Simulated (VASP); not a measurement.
## SeBr2Cl6: single point with PBE

The system is SeBr2Cl6.

```
Se Br Cl
1.0
     0.00000    5.03749    5.03749
     5.03749    0.00000    5.03749
     5.03749    5.03749    0.00000
Se Br Cl
1 2 6
Direct
  0.00000 0.00000 0.00000
  0.25000 0.25000 0.25000
  0.75000 0.75000 0.75000
  0.76500 0.23500 0.23500
  0.23500 0.76500 0.23500
  0.23500 0.76500 0.76500
  0.76500 0.23500 0.76500
  0.23500 0.23500 0.76500
  0.76500 0.76500 0.23500
```

```
Program                : VASP 6.6.1
Task                   : single point
Functional             : PBE
Potentials or basis    : VASP PAW PBE potentials, release 64 (Se, Br, Cl)
Cutoff                 : 500 eV
k mesh                 : 6 × 6 × 6
Occupations            : fermi-dirac, width 0.0258 eV
Spin                   : no spin polarisation
Dipole correction      : no
Further INCAR settings : ALGO = Normal; EDIFF = 1e-06; NBANDS = 41
```

| Quantity | Value |
| --- | --- |
| Pressure | 0.1 GPa |
| Largest force | 0.325 eV/Å |
| Band gap on the k mesh | zero (bands 31 and 32 overlap by 0.18 eV) |

Forces in eV/Å, atoms in the order of the input:
```
Se   0.000  0.000  0.000
Br   0.000  0.000  0.000
Br   0.000  0.000  0.000
Cl   0.325  0.000  0.000
Cl   0.000  0.325  0.000
Cl  -0.325  0.000  0.000
Cl   0.000 -0.325  0.000
Cl   0.000  0.000  0.325
Cl   0.000  0.000 -0.325
```

Levels at points of the mesh, in eV from the Fermi level:
```
           k point  band 29  band 30  band 31  band 32  band 33  band 34
(0.00, 0.00, 0.00)     0.05     0.05     0.16     0.16     0.16     3.22
(0.50, 0.00, 0.00)    -0.19     0.01     0.01     0.10     0.10     2.74
(0.50, 0.50, 0.00)    -0.15    -0.15     0.00     0.03     0.03     3.42
```

Wall time 5.1 min on 1 thread of Intel Xeon 8481C (shared host), peak memory 0.48 GiB.
